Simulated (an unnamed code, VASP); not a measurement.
**CdGa: VASP beside the unnamed code**

Contents of INCAR:

```
ALGO = Fast
EDIFF = 1E-6
EDIFFG = -0.01
ENCUT = 600
GGA = PE
IBRION = 2
ISIF = 3
ISMEAR = 0
LASPH = T
LCHARG = F
LREAL = F
LWAVE = F
NELM = 60
NSW = 100
PREC = Accurate
SIGMA = 0.1
```

Contents of KPOINTS:

```
k-points
0
Gamma
  18 18 14
```

POSCAR

```
CdGa
1.0
    3.2102875628      0.0000000000      0.0000000000
    0.0000000000      3.2102875628      0.0000000000
    0.0000000000      0.0000000000      4.2077697698
Cd Ga
1 1
Direct
    0.5000000000      0.5000000000      0.5000000000
    0.0000000000      0.0000000000      0.0000000000
```

Input for the unnamed code:

```yaml
crystal:
  lattice:
    - [3.2102875628, 0.0, 0.0]
    - [0.0, 3.2102875628, 0.0]
    - [0.0, 0.0, 4.2077697698]
  atoms:
    - { symbol: Cd, position: [0.5, 0.5, 0.5] }
    - { symbol: Ga, position: [0.0, 0.0, 0.0] }
basis:
  ecutwfc: 420
kpoints:
  mp_grid: { grid: [18, 18, 14] }
hamiltonian:
  xc: pbe
scf:
  occupations: { method: gaussian, width: 0.1 }
output:
  forces: true
  stress: true
  eigenvalues: true
  write_density: true
  write_potential: true
  elf: true
  volumetric_format: npy
relax:
  adjacent_minimum: "off"
  f_tol: 0.01
  max_steps: 80
  cell: { stress_tol: 0.05 }
```

Alike in both runs: task relaxation of cell and atoms; functional PBE; k mesh 18 × 18 × 14; occupations gaussian, width 0.1 eV; no spin polarisation.

|  | VASP | unnamed code |
| --- | --- | --- |
| version | VASP 6.6.1 | unnamed code |
| potentials or method | VASP PAW PBE potentials, release 64 (Cd, Ga_d) | scalar-relativistic, plane waves, PAW |
| plane-wave cutoff (eV) | 600 | 420 |
| valence electrons in the cell | 25 | 33 |

The unnamed code gave:

| Property | Result |
| --- | --- |
| gap on the k mesh at the Fermi level, each at its own relaxed structure (eV) | none |
| relaxed volume (Å³/atom) | 21.28 |
| relaxed length of the cell vector where the two differ most in proportion (Å) | 4.248 |

Problem. Which values does VASP return?

Solution. gap on the k mesh at the Fermi level, each at its own relaxed structure (eV): none; relaxed volume (Å³/atom): 21.33; relaxed length of the cell vector where the two differ most in proportion (Å): 4.253.

A gap of «none» marks a metal or a gap that the smearing closes. VASP's potentials hold 25 valence electrons a cell and the unnamed code's 33, so a difference there can come from the potentials and not from the codes.

Run times:

|  | VASP | unnamed code |
| --- | --- | --- |
| wall time | not given | 208 s |
| run on | 1 core | 1 thread |
| processor | Intel Xeon 8259CL | not recorded |
| launch command | `mpirun -np 1 vasp_std > vasp.out` | `dft run input.yaml --threads 1 --pin off --max-ram 2560MiB --backend cpu --events-out ev --progress --plain --runs-dir out` |

Each time is that of a single run on a host shared with other jobs, which can slow it. The unnamed code's time covers its whole relaxation, of 5 steps. The unnamed code was a development build. These times show the scale of the cost.
